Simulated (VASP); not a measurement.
Wanted: the native input for a VASP 6.6.1 run.

* Task: single point
* Functional: PBE
* Potentials or basis: VASP PAW PBE potentials, release 64 (Ga_d, Sb)
* Cutoff: 500 eV
* k mesh: 4 × 4 × 4
* Occupations: gaussian, width 0.01 eV
* Spin: no spin polarisation
* Dipole correction: no
* Further INCAR settings: ALGO = Normal; EDIFF = 1e-06; NBANDS = 22

The structure of GaSb3 lies in POSCAR:

```
GaSb3
1.0
    4.7263789292      0.0000000000      0.0000000000
    0.0000000000      4.7263789292      0.0000000000
    0.0000000000      0.0000000000      4.7263789292
Ga Sb
1 3
Direct
    0.0000000000      0.0000000000      0.0000000000
    0.0000000000      0.5000000000      0.5000000000
    0.5000000000      0.0000000000      0.5000000000
    0.5000000000      0.5000000000      0.0000000000
```

The input as run:

INCAR

```
SYSTEM = GaSb3
ALGO = Normal ; EDIFF = 1E-6
ENCUT = 500 ; GGA = PE
GGA_COMPAT = .FALSE. ; ISIF = 2
ISMEAR = 0 ; LASPH = .TRUE.
LCHARG = .FALSE. ; LREAL = .FALSE.
LWAVE = .FALSE. ; NBANDS = 22
NELM = 120 ; PREC = Accurate
SIGMA = 0.01
```

KPOINTS

```
k-points
0
G
  4 4 4
  0 0 0
```

Potentials or basis: VASP PAW PBE potentials, release 64 (Ga_d, Sb).

The run is started by

```sh
$ cat potpaw_PBE.64/Ga_d/POTCAR potpaw_PBE.64/Sb/POTCAR > POTCAR
$ mpirun -np 1 vasp_std > vasp.out
```

Results of the run:

```yaml
Pressure: -0.1 GPa
Band_gap_on_the_k_mesh: zero (bands 14 and 15 overlap by 4.87 eV)
```

Caveat: spin-orbit coupling is left out, which moves the levels of the heavy elements.

It took 16 s on 1 thread of Intel(R) Xeon(R) Processor (Emerald Rapids), with other jobs on the host, peak memory 0.21 GiB.
